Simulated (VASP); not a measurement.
# HO (P4/mmm) in VASP: notebook

HO is run at these levels: PBE; tasks: single point, relaxation of cell and atoms.

Program: VASP 6.6.1. These are calculated values, not measurements. Logs are shortened: lines on timing, memory, paths and dates and some standing lists are left out, and cuts for length are marked.

### Step 1. The cell of the first run

The structure is tetragonal, space group P4/mmm (No. 123). The conventional cell has a = 2.090 Å, b = 2.090 Å, c = 2.509 Å, α = 90.00°, β = 90.00°, γ = 90.00°. Within 2.6 Å of H (site symmetry 4/mmm) lie 8 O at 1.94 Å and 6 H at 2.09 to 2.51 Å. O (site symmetry 4/mmm) has 8 H at 1.94 Å and 6 O at 2.09 to 2.51 Å within 2.6 Å.

### Step 2. Single point, PBE, collinear spin, ferromagnetic start

File INCAR:

```
  PREC = Accurate
  ENCUT = 520
  EDIFF = 1E-7
  ISMEAR = 0
  SIGMA = 0.1
  LREAL = F
  LASPH = T
  NELM = 150
  ALGO = Normal
  ISIF = 2
  LWAVE = F
  LCHARG = F
  ISPIN = 2
  MAGMOM = 0 0.53
  LORBIT = 11
  GGA = PE
  NBANDS = 14
```

File KPOINTS:

```
regular mesh
0
Gamma
  8 8 6
```

File POSCAR:

```
HO
1.0
    2.0902919995      0.0000000000      0.0000000000
    0.0000000000      2.0902919995      0.0000000000
    0.0000000000      0.0000000000      2.5090192328
H O
1 1
Direct
    0.5000000000      0.5000000000      0.5000000000
    0.0000000000      0.0000000000      0.0000000000
```

Potentials or basis: VASP PAW PBE potentials, release 64 (H, O).

On the command line:

```console
> cat potpaw_PBE.64/H/POTCAR potpaw_PBE.64/O/POTCAR > POTCAR
> mpirun -np 1 vasp_std > vasp.out
```

OUTCAR:

```text
PREC = Accurate
   ENCUT = 520
   EDIFF = 1E-7
   ISMEAR = 0
   LREAL = F
   LASPH = T
   NELM = 150
   ISIF = 2
   ISPIN = 2
   LORBIT = 11
   GGA = PE

 ion  position               nearest neighbor table
   1  0.500  0.500  0.500-
   2  0.000  0.000  0.000-

  LATTYP: Found a simple tetragonal cell.
 ALAT       =     2.0902919995
 C/A-ratio  =     1.2003199713

  Lattice vectors:

 A1 = (   2.0902919995,   0.0000000000,   0.0000000000)
 A2 = (   0.0000000000,   2.0902919995,   0.0000000000)
 A3 = (   0.0000000000,   0.0000000000,   2.5090192328)

Analysis of symmetry for initial positions (statically):
=====================================================================
 Subroutine PRICEL returns:
 Original cell was already a primitive cell.

 Routine SETGRP: Setting up the symmetry group for a
 simple tetragonal supercell.

 Subroutine GETGRP returns: Found 16 space group operations
 (whereof 16 operations were pure point group operations)
 out of a pool of 16 trial point group operations.

The static configuration has the point symmetry D_4h.

Analysis of symmetry for dynamics (positions and initial velocities):
=====================================================================
 Subroutine PRICEL returns:
 Original cell was already a primitive cell.

 Routine SETGRP: Setting up the symmetry group for a
 simple tetragonal supercell.

 Subroutine GETGRP returns: Found 16 space group operations
 (whereof 16 operations were pure point group operations)
 out of a pool of 16 trial point group operations.

The dynamic configuration has the point symmetry D_4h.

Analysis of structural, dynamic, and magnetic symmetry:
=====================================================================
 Subroutine PRICEL returns:
 Original cell was already a primitive cell.

 Routine SETGRP: Setting up the symmetry group for a
 simple tetragonal supercell.

 Subroutine GETGRP returns: Found 16 space group operations
 (whereof 16 operations were pure point group operations)
 out of a pool of 16 trial point group operations.

The overall configuration has the point symmetry D_4h.

 Subroutine INISYM returns: Found 16 space group operations
 (whereof 16 operations are pure point group operations),
 and found     1 'primitive' translations

----------------------------------------------------------------------------------------

                                     Primitive cell

  volume of cell :      10.9627

  direct lattice vectors                    reciprocal lattice vectors
     2.090292000  0.000000000  0.000000000     0.478402061  0.000000000  0.000000000
     0.000000000  2.090292000  0.000000000     0.000000000  0.478402061  0.000000000
     0.000000000  0.000000000  2.509019233     0.000000000  0.000000000  0.398562110

  length of vectors
     2.090292000  2.090292000  2.509019233     0.478402061  0.478402061  0.398562110

  position of ions in fractional coordinates (direct lattice)
     0.500000000  0.500000000  0.500000000
     0.000000000  0.000000000  0.000000000

  ion indices of the primitive-cell ions
   primitive index   ion index
                 1           1
                 2           2

----------------------------------------------------------------------------------------

 KPOINTS: regular mesh

Automatic generation of k-mesh.
 Grid dimensions read from file:
 generate k-points for:    8    8    6

 Generating k-lattice:

  Cartesian coordinates                     Fractional coordinates (reciprocal lattice)
     0.059800258  0.000000000  0.000000000     0.125000000  0.000000000  0.000000000
     0.000000000  0.059800258  0.000000000     0.000000000  0.125000000  0.000000000
     0.000000000  0.000000000  0.066427018     0.000000000  0.000000000  0.166666667

  Length of vectors
     0.059800258  0.059800258  0.066427018

  Shift w.r.t. Gamma in fractional coordinates (k-lattice)
     0.000000000  0.000000000  0.000000000

 Subroutine IBZKPT returns following result:
 ===========================================

 Found     60 irreducible k-points:

 Following reciprocal coordinates:
            Coordinates               Weight
  0.000000  0.000000  0.000000      1.000000
  0.125000  0.000000  0.000000      4.000000
  0.250000  0.000000  0.000000      4.000000
  0.375000  0.000000  0.000000      4.000000
  0.500000  0.000000  0.000000      2.000000
  0.125000  0.125000  0.000000      4.000000
[... 16 lines left out ...]
  0.375000  0.125000  0.166667     16.000000
  0.500000  0.125000  0.166667      8.000000
 [... further k-points ...]
   k-points           NKPTS =     60   k-points in BZ     NKDIM =     60   number of bands    NBANDS=     14
   number of dos      NEDOS =    301   number of ions     NIONS =      2
   total plane-waves  NPLWV =   5120
   dimension x,y,z NGX =    16 NGY =   16 NGZ =   20
   dimension x,y,z NGXF=    32 NGYF=   32 NGZF=   40
   ions per type =               1   1
   NGX,Y,Z   is equivalent  to a cutoff of  12.73, 12.73, 13.25 a.u.
   NGXF,Y,Z  is equivalent  to a cutoff of  25.45, 25.45, 26.50 a.u.
 SYSTEM =  unknown system
   PREC   = accura    normal or accurate (medium, high low for compatibility)
   ISTART =      0    job   : 0-new  1-cont  2-samecut
   ICHARG =      2    charge: 1-file 2-atom 10-const
   ISPIN  =      2    spin polarized calculation?
   LNONCOLLINEAR =      F non collinear calculations
   LSORBIT =      F    spin-orbit coupling
   LASPH  =      T    aspherical Exc in radial PAW
   ENCUT  =  520.0 eV  38.22 Ry    6.18 a.u.   3.89  3.89  4.67*2*pi/ulx,y,z
   NELM   =    150;   NELMIN=  2; NELMDL= -5     # of ELM steps
   EDIFF  = 0.1E-06   stopping-criterion for ELM
   LREAL  =      F    real-space projection
   EDIFFG = 0.1E-05   stopping-criterion for IOM
   NSW    =      0    number of steps for IOM
   IBRION =     -1    ionic relax: 0-MD 1-quasi-New 2-CG
   NFREE  =      0    steps in history (QN), initial steepest desc. (CG)
   ISIF   =      2    stress and relaxation
   ISYM   =      2    0-nonsym 1-usesym 2-fastsym
   POTIM  = 0.5000    time-step for ionic-motion
   TEBEG  =    0.0;   TEEND  =   0.0 temperature during run
   PSTRESS=    0.0 pullay stress
   NELECT =       7.0000    total number of electrons
   NUPDOWN=      -1.0000    fix difference up-down
   EMIN   =  10.00;   EMAX   =-10.00  energy-range for DOS
   EFERMI =   0.00;   METHOD = LEGACY
   ISMEAR =     0;   SIGMA  =   0.10  broadening in eV -4-tet -1-fermi 0-gaus
   EFERMI_NEDOS =   21; number of points for ismear=-14 and -15
   IALGO  =     38    algorithm
   IMIX   =      4    mixing-type and parameters
     AMIX     =   0.40;   BMIX     =  1.00
     AMIX_MAG =   1.60;   BMIX_MAG =  1.00
  volume/ion in A,a.u.               =       5.48        36.99
  Fermi-wavevector in a.u.,A,eV,Ry     =   1.409727  2.663997 27.039251  1.987329
  Thomas-Fermi vector in A             =   2.531753
   LORBIT       =     11    0 simple, 1 ext, 2 COOP (PROOUT), +10 PAW based schemes
   GGA     = PE    functional components
   LHFCALC =     F    Hartree Fock is set to
   AEXX    =    0.0000 exact exchange contribution
   IVDW    =     0    specifies the selected vdW correction
   LEPSILON=     F    determine dielectric tensor
   LRPA    =     F    only Hartree local field effects (RPA)
 spin polarized calculation
 Gauss-broadening in eV      SIGMA  =   0.10
  energy-cutoff  :      520.00
  volume of cell :       10.96
 maximum number of plane-waves:       312
 NGX is ok and might be reduce to    16
   NGX =  7   NGY =  7   NGZ =  9

 number of electron       7.0000000 magnetization      -0.0006738

 number of electron       7.0000000 magnetization       0.0000839

 Free energy of the ion-electron system (eV)
  ---------------------------------------------------
  ext. energy  EPLUGINS =         0.00000000
  ---------------------------------------------------
  free energy    TOTEN  =        -5.51362748 eV

  energy without entropy =       -5.51143243  energy(sigma->0) =       -5.51252995

 E-fermi :   3.1654     XC(G=0): -11.7409

 val. band max:        3.1436098020   @ k =   0.1250   0.1250   0.5000
 cond. band min:       3.2731032524   @ k =   0.2500   0.1250   0.3333
 fundamental gap:      0.1294934504
 Fermi energy:         3.1653960657

 spin component 1

 k-point     1 :       0.0000    0.0000    0.0000
  band No.  band energies     occupation
      1     -18.2344      1.00000
      2       0.8734      1.00000
      3       2.6568      1.00000
      4       3.8147      0.00000
      5       3.8147      0.00000
      6      23.3283      0.00000
      7      27.1791      0.00000
      8      29.7306      0.00000
      9      34.4163      0.00000
     10      36.2098      0.00000
     11      36.2098      0.00000
     12      47.8738      0.00000
     13      47.8738      0.00000
     14      50.7867      0.00000
[... 377 lines left out ...]
      1     -14.3486      1.00000
      2      -5.1963      1.00000
      3       1.5396      1.00000
      4       3.7412      0.00000
      5       6.4644      0.00000
      6      18.8839      0.00000
      7      23.9038      0.00000
      8      31.5623      0.00000
      9      32.6118      0.00000
     10      34.4964      0.00000
     11      38.1874      0.00000
     12      43.2531      0.00000
     13      47.5199      0.00000
     14      48.9104      0.00000

 [... further k-points ...]

 spin component 2

 k-point     1 :       0.0000    0.0000    0.0000
  band No.  band energies     occupation
      1     -18.2343      1.00000
      2       0.8735      1.00000
      3       2.6568      1.00000
      4       3.8149      0.00000
      5       3.8149      0.00000
      6      23.3282      0.00000
      7      27.1791      0.00000
      8      29.7305      0.00000
      9      34.4163      0.00000
     10      36.2098      0.00000
     11      36.2098      0.00000
     12      47.8739      0.00000
     13      47.8739      0.00000
     14      50.7867      0.00000
[... 377 lines left out ...]
      1     -14.3484      1.00000
      2      -5.1962      1.00000
      3       1.5397      1.00000
      4       3.7414      0.00000
      5       6.4644      0.00000
      6      18.8839      0.00000
      7      23.9038      0.00000
      8      31.5623      0.00000
      9      32.6119      0.00000
     10      34.4964      0.00000
     11      38.1874      0.00000
     12      43.2531      0.00000
     13      47.5200      0.00000
     14      48.9104      0.00000

 [... further k-points ...]
[... 5 lines left out ...]
  --------------------------------------------------------------------------------------
  -------------------------------------------------------------------------------------
  Total       -0.0359559     -0.0359559     -0.0268660      0.0000000      0.0000000     -0.0000000
  in kB       -5.2548873     -5.2548873     -3.9264072      0.0000000      0.0000000     -0.0000000
  external PRESSURE =      -4.8120606 kB  Pullay stress =       0.0000000 kB

 VOLUME and BASIS-vectors are now :
 -----------------------------------------------------------------------------
  energy-cutoff  :      520.00
  volume of cell :       10.96
      direct lattice vectors                 reciprocal lattice vectors
     2.090292000  0.000000000  0.000000000     0.478402061  0.000000000  0.000000000
     0.000000000  2.090292000  0.000000000     0.000000000  0.478402061  0.000000000
     0.000000000  0.000000000  2.509019233     0.000000000  0.000000000  0.398562110

 POSITION                                       TOTAL-FORCE (eV/Angst)
 -----------------------------------------------------------------------------------
      1.04515      1.04515      1.25451         0.000000      0.000000      0.000000
      0.00000      0.00000      0.00000         0.000000      0.000000      0.000000
 -----------------------------------------------------------------------------------
    total drift:                                0.000000      0.000000      0.000000

  FREE ENERGIE OF THE ION-ELECTRON SYSTEM (eV)
  ---------------------------------------------------
  free  energy   TOTEN  =        -5.5136274752 eV

  energy  without entropy=       -5.5114324333  energy(sigma->0) =       -5.51252995

 total charge

# of ion       s       p       d       tot
------------------------------------------
    1        0.248   0.016   0.000   0.264
    2        1.651   3.090   0.000   4.742
--------------------------------------------------
tot          1.899   3.106   0.000   5.006

 magnetization (x)

# of ion       s       p       d       tot
------------------------------------------
    1       -0.000  -0.000   0.000  -0.000
    2        0.000   0.000   0.000   0.000
--------------------------------------------------
tot         -0.000   0.000   0.000   0.000
```

Run time: 22 s. Hardware: 1 thread of Intel Xeon 8259CL, shared host; peak memory 0.13 GiB.

Results:

| Quantity | Value |
| --- | --- |
| Free energy | -5.5136 eV |
| Pressure | -0.5 GPa |
| Net moment | 0.00 μB per cell |
| Valence electrons inside the program's atomic spheres | H 0.26; O 4.74 |

Caveat: the k points lie up to 0.42 Å⁻¹ apart.

### Step 3. Relaxation of cell and atoms, PBE, collinear spin, ferromagnetic start

This run uses another cell than the first one, of 8.44 Å³/atom.

File INCAR:

```
SYSTEM = HO
PREC = Accurate
ENCUT = 600
EDIFF = 1E-6
ISMEAR = 0
SIGMA = 0.1
LREAL = .FALSE.
LASPH = .TRUE.
NELM = 150
ALGO = Normal
ISIF = 3
LWAVE = .FALSE.
LCHARG = .FALSE.
ISPIN = 2
MAGMOM = 0 0.53
LORBIT = 11
GGA = PE
IBRION = 2
NSW = 90
EDIFFG = -0.04
```

File KPOINTS:

```
Automatic mesh
0
G
  8 8 6
  0 0 0
```

File POSCAR:

```
HO
1.0
    2.3440097255      0.0000000000      0.0000000000
    0.0000000000      2.3440097255      0.0000000000
    0.0000000000      0.0000000000      3.0723270331
H O
1 1
Direct
    0.5000000000      0.5000000000      0.5000000000
    0.0000000000      0.0000000000      0.0000000000
```

Potentials or basis: VASP PAW PBE potentials, release 64 (H, O).

On the command line:

```console
> cat potpaw_PBE.64/H/POTCAR potpaw_PBE.64/O/POTCAR > POTCAR
> mpirun -np 1 vasp_std > vasp.out
```

OUTCAR:

```text
SYSTEM = HO
   PREC = Accurate
   ENCUT = 600
   EDIFF = 1E-6
   ISMEAR = 0
   LREAL = .FALSE.
   LASPH = .TRUE.
   NELM = 150
   ISIF = 3
   ISPIN = 2
   LORBIT = 11
   GGA = PE
   IBRION = 2
   NSW = 90
   EDIFFG = -0.04

 ion  position               nearest neighbor table
   1  0.500  0.500  0.500-
   2  0.000  0.000  0.000-

  LATTYP: Found a simple tetragonal cell.
 ALAT       =     2.3440097255
 C/A-ratio  =     1.3107142857

  Lattice vectors:

 A1 = (   2.3440097255,   0.0000000000,   0.0000000000)
 A2 = (   0.0000000000,   2.3440097255,   0.0000000000)
 A3 = (   0.0000000000,   0.0000000000,   3.0723270331)

Analysis of symmetry for initial positions (statically):
=====================================================================
 Subroutine PRICEL returns:
[... 875 lines left out ...]
  ---------------------------------------------------
  ext. energy  EPLUGINS =         0.00000000
  ---------------------------------------------------
  free energy    TOTEN  =        -5.52826767 eV

  energy without entropy =       -5.52614657  energy(sigma->0) =       -5.52720712

 E-fermi :   3.2121     XC(G=0): -11.7605

 val. band max:        3.1907324271   @ k =   0.1250   0.1250   0.5000
 cond. band min:       3.3236928575   @ k =   0.2500   0.1250   0.3333
 fundamental gap:      0.1329604305
 Fermi energy:         3.2121219113

 spin component 1

 k-point     1 :       0.0000    0.0000    0.0000
  band No.  band energies     occupation
      1     -18.2329      1.00000
      2       0.8947      1.00000
      3       2.7052      1.00000
      4       3.8694      0.00000
      5       3.8694      0.00000
      6      23.4068      0.00000
      7      27.2745      0.00000
[... 503 lines left out ...]
  FREE ENERGIE OF THE ION-ELECTRON SYSTEM (eV)
  ---------------------------------------------------
  free  energy   TOTEN  =        -5.5282676658 eV

  energy  without entropy=       -5.5261465662  energy(sigma->0) =       -5.52720712

 reached required accuracy - stopping structural energy minimisation

 total charge

# of ion       s       p       d       tot
------------------------------------------
    1        0.248   0.016   0.000   0.265
    2        1.647   3.093   0.000   4.740
--------------------------------------------------
tot          1.895   3.109   0.000   5.005

 magnetization (x)

# of ion       s       p       d       tot
------------------------------------------
    1        0.000   0.000   0.000   0.000
    2       -0.000   0.000   0.000   0.000
--------------------------------------------------
tot         -0.000   0.000   0.000   0.000
```

It took 97 s on 1 thread of Intel Xeon 8259CL, shared host; peak memory 0.14 GiB.

What came out:

```
Free energy                                           : -5.5283 eV
Relaxed volume                                        : 5.46 Å³/atom
Relaxed cell                                          : a = 2.087 Å, b = 2.087 Å, c = 2.507 Å, α = 90.00°, β = 90.00°, γ = 90.00°
Space group after relaxing (to 0.1 Å)                 : P4/mmm (No. 123)
Energy gained by relaxing                             : 354.8 meV/atom
Ionic steps                                           : 6
Pressure after relaxing                               : 0.4 GPa
Net moment                                            : 0.00 μB per cell
Valence electrons inside the program's atomic spheres : H 0.27; O 4.74
```

Stress tensor (GPa, compression positive):
```
0.47 0.00 0.00
0.00 0.47 0.00
0.00 0.00 0.29
```

The path:
```
step  energy change (eV)  largest force (eV/Å)  pressure (GPa)  volume (Å³)
   1              0.0000                0.0000          -24.61        16.88
   2             -0.4470                0.0000          -21.83        13.90
   3             -0.7011                0.0000            0.11        11.01
   4             -0.7012                0.0000            1.55        10.91
   5             -0.7090                0.0000            0.65        10.92
   6             -0.7095                0.0000            0.41        10.92
```

Final structure:
```
H O
1.0
     2.08668    0.00000    0.00000
     0.00000    2.08668    0.00000
     0.00000    0.00000    2.50715
H O
1 1
Direct
  0.50000 0.50000 0.50000
  0.00000 0.00000 0.00000
```

Caveat: the volume moved by over 15 % at a fixed basis, so the end points are rough.
